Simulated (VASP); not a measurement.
# AlP in VASP: notebook

Runs on AlP. Level: PBE. Tasks: single point, relaxation of cell and atoms.

All numbers are computed with VASP 6.6.1; they aren't measurements. Logs are shortened: lines on timing, memory, paths and dates and some standing lists are left out, and cuts for length are marked.

## (1) The cell of the first run

It takes space group F-43m (No. 216, cubic). Conventional cell: a = 5.508 Å, b = 5.508 Å, c = 5.508 Å, α = 90.00°, β = 90.00°, γ = 90.00°. Within 3.2 Å of Al (site symmetry -43m) lie 4 P at 2.38 Å. Within 3.2 Å of P (site symmetry -43m) lie 4 Al at 2.38 Å.

## (2) Single point, PBE

INCAR

```
SYSTEM = AlP
PREC = Accurate
ENCUT = 500
EDIFF = 1E-6
ISMEAR = 0
SIGMA = 0.02
LREAL = .FALSE.
LASPH = .TRUE.
NELM = 120
ALGO = Normal
ISIF = 2
LWAVE = .FALSE.
LCHARG = .FALSE.
GGA = PE
NBANDS = 11
GGA_COMPAT = .FALSE.
```

KPOINTS

```
regular mesh
0
G
  8 8 8
  0 0 0
```

POSCAR

```
AlP
1.0
    0.0000000000      2.7538283603      2.7538283603
    2.7538283603      0.0000000000      2.7538283603
    2.7538283603      2.7538283603      0.0000000000
Al P
1 1
Direct
    0.0000000000      0.0000000000      0.0000000000
    0.7500000000      0.7500000000      0.7500000000
```

Potentials or basis: VASP PAW PBE potentials, release 64 (Al, P).

Run with:

```bash
$ cat potpaw_PBE.64/Al/POTCAR potpaw_PBE.64/P/POTCAR > POTCAR
$ mpirun -np 1 vasp_std > vasp.out
```

OUTCAR:

```text
SYSTEM = AlP
   PREC = Accurate
   ENCUT = 500
   EDIFF = 1E-6
   ISMEAR = 0
   LREAL = .FALSE.
   LASPH = .TRUE.
   NELM = 120
   ISIF = 2
   GGA = PE

 ion  position               nearest neighbor table
   1  0.000  0.000  0.000-   2 2.38   2 2.38   2 2.38   2 2.38
   2  0.750  0.750  0.750-   1 2.38   1 2.38   1 2.38   1 2.38

  LATTYP: Found a face centered cubic cell.
 ALAT       =     5.5076567206

  Lattice vectors:

 A1 = (   0.0000000000,   2.7538283603,   2.7538283603)
 A2 = (   2.7538283603,   0.0000000000,   2.7538283603)
 A3 = (   2.7538283603,   2.7538283603,   0.0000000000)

Analysis of symmetry for initial positions (statically):
=====================================================================
 Subroutine PRICEL returns:
 Original cell was already a primitive cell.

 Routine SETGRP: Setting up the symmetry group for a
 face centered cubic supercell.

 Subroutine GETGRP returns: Found 24 space group operations
 (whereof 24 operations were pure point group operations)
 out of a pool of 48 trial point group operations.

The static configuration has the point symmetry T_d .

Analysis of symmetry for dynamics (positions and initial velocities):
=====================================================================
 Subroutine PRICEL returns:
 Original cell was already a primitive cell.

 Routine SETGRP: Setting up the symmetry group for a
 face centered cubic supercell.

 Subroutine GETGRP returns: Found 24 space group operations
 (whereof 24 operations were pure point group operations)
 out of a pool of 48 trial point group operations.

The dynamic configuration has the point symmetry T_d .

 Subroutine INISYM returns: Found 24 space group operations
 (whereof 24 operations are pure point group operations),
 and found     1 'primitive' translations

----------------------------------------------------------------------------------------

                                     Primitive cell

  volume of cell :      41.7677

  direct lattice vectors                    reciprocal lattice vectors
     0.000000000  2.753828360  2.753828360    -0.181565419  0.181565419  0.181565419
     2.753828360  0.000000000  2.753828360     0.181565419 -0.181565419  0.181565419
     2.753828360  2.753828360  0.000000000     0.181565419  0.181565419 -0.181565419

  length of vectors
     3.894501416  3.894501416  3.894501416     0.314480531  0.314480531  0.314480531

  position of ions in fractional coordinates (direct lattice)
     0.000000000  0.000000000  0.000000000
     0.750000000  0.750000000  0.750000000

[... 85 lines left out ...]
   TEBEG  =    0.0;   TEEND  =   0.0 temperature during run
   PSTRESS=    0.0 pullay stress
   NELECT =       8.0000    total number of electrons
   NUPDOWN=      -1.0000    fix difference up-down
   EMIN   =  10.00;   EMAX   =-10.00  energy-range for DOS
   EFERMI =   0.00;   METHOD = LEGACY
   ISMEAR =     0;   SIGMA  =   0.02  broadening in eV -4-tet -1-fermi 0-gaus
   EFERMI_NEDOS =   21; number of points for ismear=-14 and -15
   IALGO  =     38    algorithm
   IMIX   =      4    mixing-type and parameters
     AMIX     =   0.40;   BMIX     =  1.00
     AMIX_MAG =   1.60;   BMIX_MAG =  1.00
  volume/ion in A,a.u.               =      20.88       140.93
  Fermi-wavevector in a.u.,A,eV,Ry     =   0.943680  1.783296 12.116416  0.890531
  Thomas-Fermi vector in A             =   2.071411
   LORBIT       =      0    0 simple, 1 ext, 2 COOP (PROOUT), +10 PAW based schemes
   GGA     = PE    functional components
   LHFCALC =     F    Hartree Fock is set to
   AEXX    =    0.0000 exact exchange contribution
   IVDW    =     0    specifies the selected vdW correction
   LEPSILON=     F    determine dielectric tensor
   LRPA    =     F    only Hartree local field effects (RPA)
 non-spin polarized calculation
 Gauss-broadening in eV      SIGMA  =   0.02
  energy-cutoff  :      500.00
  volume of cell :       41.77
 maximum number of plane-waves:      1069
   NGX = 15   NGY = 15   NGZ = 15

 number of electron       8.0000001 magnetization

 Free energy of the ion-electron system (eV)
  ---------------------------------------------------
  ext. energy  EPLUGINS =         0.00000000
  ---------------------------------------------------
  free energy    TOTEN  =       -10.37677051 eV

  energy without entropy =      -10.37677051  energy(sigma->0) =      -10.37677051

 E-fermi :   4.4602     XC(G=0):  -9.1079

 val. band max:        4.3444572283   @ k =   0.0000   0.0000   0.0000
 cond. band min:       5.9743950099   @ k =   0.5000   0.5000   0.0000
 fundamental gap:      1.6299377816
 Fermi energy:         4.4601584503

 k-point     1 :       0.0000    0.0000    0.0000
  band No.  band energies     occupation
      1      -7.0133      2.00000
      2       4.3445      2.00000
      3       4.3445      2.00000
      4       4.3445      2.00000
      5       7.4281      0.00000
      6       8.8693      0.00000
      7       8.8693      0.00000
      8       8.8693      0.00000
      9      13.1493      0.00000
     10      13.1493      0.00000
     11      14.4549      0.00000
[... 309 lines left out ...]
 k-point    24 :      -0.3750    0.2500    0.1250
  band No.  band energies     occupation
      1      -5.0967      2.00000
      2      -0.7284      2.00000
      3       1.8101      2.00000
      4       2.9017      2.00000
      5       8.2633      0.00000
      6       8.8409      0.00000
      7      11.1491      0.00000
      8      11.9642      0.00000
      9      13.2274      0.00000
     10      15.6984      0.00000
     11      16.9035      0.00000

 [... further k-points ...]

------------------------ aborting loop because EDIFF is reached ----------------------------------------

  FORCE on cell =-STRESS in cart. coord.  units (eV):
  Direction    XX          YY          ZZ          XY          YZ          ZX
  --------------------------------------------------------------------------------------
  -------------------------------------------------------------------------------------
  Total       -0.0224808     -0.0224808     -0.0224808     -0.0000000      0.0000000     -0.0000000
  in kB       -0.8623483     -0.8623483     -0.8623483     -0.0000000      0.0000000     -0.0000000
  external PRESSURE =      -0.8623483 kB  Pullay stress =       0.0000000 kB

 VOLUME and BASIS-vectors are now :
 -----------------------------------------------------------------------------
  energy-cutoff  :      500.00
  volume of cell :       41.77
      direct lattice vectors                 reciprocal lattice vectors
     0.000000000  2.753828360  2.753828360    -0.181565419  0.181565419  0.181565419
     2.753828360  0.000000000  2.753828360     0.181565419 -0.181565419  0.181565419
     2.753828360  2.753828360  0.000000000     0.181565419  0.181565419 -0.181565419

 POSITION                                       TOTAL-FORCE (eV/Angst)
 -----------------------------------------------------------------------------------
      0.00000      0.00000      0.00000         0.000000      0.000000      0.000000
      4.13074      4.13074      4.13074        -0.000000     -0.000000     -0.000000
 -----------------------------------------------------------------------------------
    total drift:                                0.000000      0.000000      0.000000

  FREE ENERGIE OF THE ION-ELECTRON SYSTEM (eV)
  ---------------------------------------------------
  free  energy   TOTEN  =       -10.3767705106 eV

  energy  without entropy=      -10.3767705106  energy(sigma->0) =      -10.37677051
```

OSZICAR:

```text
N       E                     dE             d eps       ncg     rms          rms(c)
DAV:   1     0.122338390981E+02    0.12234E+02   -0.30415E+03   646   0.539E+02
DAV:   2    -0.970097773820E+01   -0.21935E+02   -0.20216E+02   811   0.867E+01
DAV:   3    -0.107082466302E+02   -0.10073E+01   -0.10050E+01   806   0.181E+01
DAV:   4    -0.107182108268E+02   -0.99642E-02   -0.99632E-02   771   0.216E+00
DAV:   5    -0.107184052031E+02   -0.19438E-03   -0.19437E-03   802   0.284E-01    0.441E+00
DAV:   6    -0.104161221049E+02    0.30228E+00   -0.62480E-01   725   0.291E+00    0.279E+00
DAV:   7    -0.103762093322E+02    0.39913E-01   -0.21111E-01   765   0.186E+00    0.142E+00
DAV:   8    -0.103766866526E+02   -0.47732E-03   -0.15013E-02   746   0.595E-01    0.243E-01
DAV:   9    -0.103765977969E+02    0.88856E-04   -0.74250E-04   762   0.148E-01    0.998E-02
DAV:  10    -0.103767646310E+02   -0.16683E-03   -0.24729E-04   722   0.820E-02    0.125E-02
DAV:  11    -0.103767697167E+02   -0.50857E-05   -0.25229E-05   811   0.227E-02    0.712E-03
DAV:  12    -0.103767705106E+02   -0.79386E-06   -0.15600E-06   734   0.707E-03
   1 F= -.10376771E+02 E0= -.10376771E+02  d E =-.193087E-18
```

Run time: 11 s. Hardware: 1 thread of Intel Xeon Platinum 8259CL at 2.50GHz (Skylake/Cascade Lake), shared host; peak memory 0.15 GiB.

What came out:

* Free energy: -10.3768 eV
* Pressure: -0.1 GPa
* Band gap on the k mesh: 1.63 eV, indirect (least direct gap 3.08 eV)

## (3) Single point, PBE (volume scaled by 1.06)

INCAR

```
PREC = Accurate
ENCUT = 500
EDIFF = 1E-6
ISMEAR = 0
SIGMA = 0.02
LREAL = False
LASPH = True
NELM = 120
ALGO = Normal
ISIF = 2
LWAVE = False
LCHARG = True
GGA = PE
LELF = True
LVHAR = True
NBANDS = 11
GGA_COMPAT = False
```

KPOINTS

```
regular mesh
0
Gamma
  8 8 8
```

POSCAR

```
AlP
1.0
    0.0000000000      2.8078387069      2.8078387069
    2.8078387069      0.0000000000      2.8078387069
    2.8078387069      2.8078387069      0.0000000000
Al P
1 1
Direct
    0.0000000000      0.0000000000      0.0000000000
    0.7500000000      0.7500000000      0.7500000000
```

Potentials or basis: VASP PAW PBE potentials, release 64 (Al, P).

Run with:

```bash
$ cat potpaw_PBE.64/Al/POTCAR potpaw_PBE.64/P/POTCAR > POTCAR
$ mpirun -np 1 vasp_std > vasp.out
```

Wall time 16 s (1 thread of Intel Xeon Platinum 8259CL at 2.50GHz (Skylake/Cascade Lake), shared host); peak memory 0.16 GiB.

It converged, with:

```
Free energy            : -10.3407 eV
Pressure               : -4.3 GPa
Band gap on the k mesh : 1.73 eV, indirect (least direct gap 2.60 eV)
```

Levels at points of the mesh, in eV from the valence-band top:
```
           k point  band 2  band 3  band 4  band 5  band 6  band 7
(0.00, 0.00, 0.00)    0.00    0.00    0.00    2.60    4.44    4.44
(0.50, 0.00, 0.00)   -5.17   -0.71   -0.71    2.50    4.79    4.79
(0.50, 0.50, 0.00)   -5.03   -1.93   -1.93    1.73    2.48   10.35
```

Caveat: the cell differs from its parent crystal (volume scaled by 1.06). A k mesh can miss the band edges.

## (4) Single point, PBE (volume scaled by 1.10)

INCAR

```
  PREC = Accurate
  ENCUT = 500
  EDIFF = 1E-6
  ISMEAR = 0
  SIGMA = 0.02
  LREAL = False
  LASPH = True
  NELM = 120
  ALGO = Normal
  ISIF = 2
  LWAVE = False
  LCHARG = False
  GGA = PE
  NBANDS = 11
  GGA_COMPAT = False
```

KPOINTS is that of step 3.

POSCAR

```
AlP
1.0
    0.0000000000      2.8427222577      2.8427222577
    2.8427222577      0.0000000000      2.8427222577
    2.8427222577      2.8427222577      0.0000000000
Al P
1 1
Direct
    0.0000000000      0.0000000000      0.0000000000
    0.7500000000      0.7500000000      0.7500000000
```

Run with:

```bash
$ cat potpaw_PBE.64/Al/POTCAR potpaw_PBE.64/P/POTCAR > POTCAR
$ mpirun -np 1 vasp_std > vasp.out
```

Run time: 15 s. Hardware: 1 thread of Intel Xeon Platinum 8259CL at 2.50GHz (Skylake/Cascade Lake), shared host; peak memory 0.16 GiB.

The run converged. Its results:

```
Free energy            : -10.2839 eV
Pressure               : -6.5 GPa
Band gap on the k mesh : 1.79 eV, indirect (least direct gap 2.30 eV)
```

Levels at points of the mesh, in eV from the valence-band top:
| k point | band 1 | band 2 | band 3 | band 4 | band 5 | band 6 | band 7 | band 8 |
| --- | --- | --- | --- | --- | --- | --- | --- | --- |
| (0.00, 0.00, 0.00) | -10.85 | 0.00 | 0.00 | 0.00 | 2.30 | 4.39 | 4.39 | 4.39 |
| (0.50, 0.00, 0.00) | -9.46 | -5.02 | -0.69 | -0.69 | 2.36 | 4.77 | 4.77 | 7.91 |
| (0.50, 0.50, 0.00) | -8.91 | -4.92 | -1.86 | -1.86 | 1.79 | 2.48 | 10.04 | 10.04 |

Caveat: the cell differs from its parent crystal (volume scaled by 1.10).

## (5) Single point, PBE

This run uses another cell than the first one, of 20.82 Å³/atom, 0.997 times its volume.

INCAR

```
PREC = Accurate ; ENCUT = 500
EDIFF = 1E-6 ; ISMEAR = 0
SIGMA = 0.2 ; LREAL = False
LASPH = True ; NELM = 120
ALGO = Normal ; ISIF = 2
LWAVE = False ; LCHARG = False
GGA = PE ; NBANDS = 11
GGA_COMPAT = False
```

KPOINTS

```
regular mesh
0
Gamma
  7 7 7
```

POSCAR

```
AlP
1.0
    1.9376823604      1.1187214309      3.2015083626
   -1.9376823604      1.1187214309      3.2015083626
    0.0000000000     -2.2374428662      3.2015083610
Al P
1 1
Direct
    0.9509671927      0.9509671927      0.9509671927
    0.1998075473      0.1998075473      0.1998075473
```

Run with:

```bash
$ cat potpaw_PBE.64/Al/POTCAR potpaw_PBE.64/P/POTCAR > POTCAR
$ mpirun -np 1 vasp_std > vasp.out
```

It took 13 s on 1 thread of Intel Xeon Platinum 8259CL at 2.50GHz (Skylake/Cascade Lake), shared host; peak memory 0.15 GiB.

It converged, with:

```yaml
Free_energy: -10.3734 eV
Pressure: 0.2 GPa
Largest_force: 0.005 eV/Å
Band_gap_on_the_k_mesh: 1.71 eV, indirect (least direct gap 3.07 eV)
```

Forces in eV/Å, atoms in the order of the input:
```
Al   0.000  0.000 -0.005
P    0.000  0.000  0.005
```

Stress tensor (GPa, compression positive):
```
 0.65  0.00  0.00
 0.00  0.65  0.00
 0.00  0.00 -0.77
```

Levels at points of the mesh, in eV from the valence-band top:
```csv
k point,band 1,band 2,band 3,band 4,band 5,band 6,band 7,band 8,band 9
"(0.00, 0.00, 0.00)",-11.41,-0.10,0.00,0.00,3.07,4.41,4.54,4.54,8.78
```

A k mesh can miss the band edges.

## (6) Relaxation of cell and atoms, PBE

This run uses another cell than the first one, of 14.43 Å³/atom, 0.691 times its volume.

INCAR

```
  ALGO = Normal
  EDIFF = 1E-7
  EDIFFG = -0.08
  ENCUT = 500
  GGA = PE
  GGA_COMPAT = F
  IBRION = 2
  ISIF = 3
  ISMEAR = 0
  LASPH = T
  LCHARG = F
  LREAL = F
  LWAVE = F
  NELM = 120
  NELMIN = 4
  NSW = 36
  PREC = Accurate
  SIGMA = 0.2
```

KPOINTS

```
k-points
0
Gamma
  7 7 7
```

POSCAR

```
AlP
1.0
    0.0000000000      2.4346220400      2.4346220400
    2.4346220400      0.0000000000      2.4346220400
    2.4346220400      2.4346220400      0.0000000000
Al P
1 1
Direct
    0.0000000000      0.0000000000      0.0000000000
    0.7500000000      0.7500000000      0.7500000000
```

Potentials or basis: VASP PAW PBE potentials, release 64 (Al, P).

Run with:

```bash
$ cat potpaw_PBE.64/Al/POTCAR potpaw_PBE.64/P/POTCAR > POTCAR
$ mpirun -np 1 vasp_std > vasp.out
```

It took 27 s on 1 thread of Intel Xeon Platinum 8259CL at 2.50GHz (Skylake/Cascade Lake), shared host; peak memory 0.14 GiB.

The run converged. Its results:

- Free energy: -10.3728 eV
- Relaxed volume: 20.97 Å³/atom
- Relaxed cell: a = 3.900 Å, b = 3.900 Å, c = 3.900 Å, α = 60.00°, β = 60.00°, γ = 60.00°
- Space group after relaxing (to 0.05 Å): F-43m (No. 216)
- Energy gained by relaxing: 944.8 meV/atom
- Ionic steps: 4
- Pressure after relaxing: -0.4 GPa
- Band gap on the k mesh: 1.76 eV, indirect (least direct gap 3.05 eV)

Step by step:
```
step  energy change (eV)  largest force (eV/Å)  pressure (GPa)  volume (Å³)
   1              0.0000                0.0000           63.85        28.86
   2             -0.7967                0.0000          -13.55        60.17
   3             -1.8879                0.0000           -1.11        42.31
   4             -1.8897                0.0000           -0.40        41.93
```

Final structure:
```xyz
2
Lattice="0.0000 2.7574 2.7574 2.7574 0.0000 2.7574 2.7574 2.7574 0.0000" Properties=species:S:1:pos:R:3 pbc="T T T"
Al    0.0000    0.0000    0.0000
P     4.1361    4.1361    4.1361
```

Levels at points of the mesh, in eV from the valence-band top:
```
           k point  band 1  band 2  band 3  band 4  band 5  band 6  band 7  band 8
(0.00, 0.00, 0.00)  -11.34    0.00    0.00    0.00    3.05    4.52    4.52    4.52
```

Caveat: the volume moved by over 15 % at a fixed basis, so the end points are rough. A k mesh can miss the band edges.

## (7) Summary

```csv
task,cell,k mesh,smearing,gap on the mesh (eV),pressure (GPa)
single point,"a = 3.895 Å, angles 60.0°, 2 atoms",8 × 8 × 8,gaussian 0.02 eV,1.63,-0.1
single point,"a = 3.971 Å, angles 60.0°, 2 atoms",8 × 8 × 8,gaussian 0.02 eV,1.73,-4.3
single point,"a = 4.020 Å, angles 60.0°, 2 atoms",8 × 8 × 8,gaussian 0.02 eV,1.79,-6.5
single point,"a = 3.906 Å, angles 59.5°, 2 atoms",7 × 7 × 7,gaussian 0.2 eV,1.71,0.2
relaxation of cell and atoms,"relaxed from a = 3.443 Å, angles 60.0°, 2 atoms",7 × 7 × 7,gaussian 0.2 eV,1.76,-0.4
```

Alike in all rows: level PBE; potentials or basis VASP PAW PBE potentials, release 64 (Al, P); no spin polarisation; cutoff (eV) 500.

Caveats: the volume moved by over 15 % at a fixed basis, so the end points are rough (some runs).

Absolute energies hang on the potentials; compare differences alone.
